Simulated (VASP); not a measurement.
# ZnSe: single point with PBEsol

Crystal: ZnSe.

```
CELL_PARAMETERS angstrom
2.81669 -2.81669 0.00000
0.00000 2.81669 -2.81669
5.63337 5.63337 5.63337
ATOMIC_POSITIONS crystal
Zn 0.00000 0.00000 0.00000
Zn 0.33333 0.66667 0.33333
Zn 0.66667 0.33333 0.66667
Se 0.00000 0.00000 0.25000
Se 0.33333 0.66667 0.58333
Se 0.66667 0.33333 0.91667
```

```
Program                : VASP 6.6.1
Task                   : single point
Functional             : PBEsol
Potentials or basis    : VASP PAW PBE potentials, release 64 (Zn, Se)
Cutoff                 : 400 eV
k mesh                 : 6 × 6 × 3
Occupations            : fermi-dirac, width 0.05 eV
Spin                   : no spin polarisation
Dipole correction      : no
Further INCAR settings : ALGO = Normal; EDIFF = 1e-06; NBANDS = 36
```

```yaml
Pressure: 0.0 GPa
Band_gap_on_the_k_mesh: 1.24 eV
```

Levels at points of the mesh, in eV from the valence-band top:
```csv
k point,band 24,band 25,band 26,band 27,band 28,band 29,band 30,band 31
"(0.00, 0.00, 0.00)",-0.71,0.00,0.00,0.00,1.24,2.62,2.62,5.72
"(0.50, 0.00, 0.00)",-1.98,-1.98,-1.30,-1.30,2.79,3.37,3.59,3.59
```

It took 110 s on 1 thread of Intel(R) Xeon(R) Processor (Emerald Rapids) (shared host), peak memory 0.23 GiB.

Caveat: the PAW data sets were made with another functional, which shifts forces and pressure a little.
